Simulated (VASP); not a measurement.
Wanted: the native input for a VASP 6.6.1 run.

- Task: single point
- Functional: PBEsol
- Potentials or basis: VASP PAW PBE potentials, release 64 (Zr_sv, N)
- Cutoff: 520 eV
- k mesh: 10 × 10 × 14
- Occupations: gaussian, width 0.15 eV
- Spin: no spin polarisation
- Dipole correction: no
- Further INCAR settings: ALGO = Normal; EDIFF = 1e-06; NBANDS = 38

The structure of Zr2N lies in POSCAR:

```
Zr2N
1.0
    5.2089473060      0.0000000000      0.0000000000
    0.0000000000      5.5311502322      0.0000000000
    0.0000000000      0.0000000000      3.2726229568
Zr N
4 2
Direct
    0.2962523428      0.2962523428      0.0000000000
    0.7037476572      0.7037476572      0.0000000000
    0.7962523428      0.2037476572      0.5000000000
    0.2037476572      0.7962523428      0.5000000000
    0.0000000000      0.0000000000      0.0000000000
    0.5000000000      0.5000000000      0.5000000000
```

This cell differs from its parent crystal: strain -0.0300 x Voigt [1, -1, 0, 0, 0, 0].

The input as run:

INCAR

```
SYSTEM = Zr2N
PREC = Accurate
ENCUT = 520
EDIFF = 1E-6
ISMEAR = 0
SIGMA = 0.15
LREAL = .False.
LASPH = .True.
NELM = 100
ALGO = Normal
ISIF = 2
LWAVE = .False.
LCHARG = .False.
GGA = PS
NBANDS = 38
```

KPOINTS

```
Automatic mesh
0
Gamma
  10 10 14
  0 0 0
```

Potentials or basis: VASP PAW PBE potentials, release 64 (Zr_sv, N).

Command:

```console
$ cat potpaw_PBE.64/Zr_sv/POTCAR potpaw_PBE.64/N/POTCAR > POTCAR
$ mpirun -np 1 vasp_std > vasp.out
```

It gave:

The pressure is 0.4 GPa, the largest force is 0.179 eV/Å and the band gap on the k mesh is zero (bands 29 and 30 overlap by 2.59 eV).

Caveat: the cell differs from its parent crystal (strain -0.0300 x Voigt [1, -1, 0, 0, 0, 0]); the stress differs along the axes, from -5 to 6 GPa; the PAW data sets were made with another functional, which shifts forces and pressure a little.

Run time: 16 min on 1 thread of AMD EPYC 7R43 64-Core Processor (Zen 3), with other jobs on the host, peak memory 0.74 GiB.
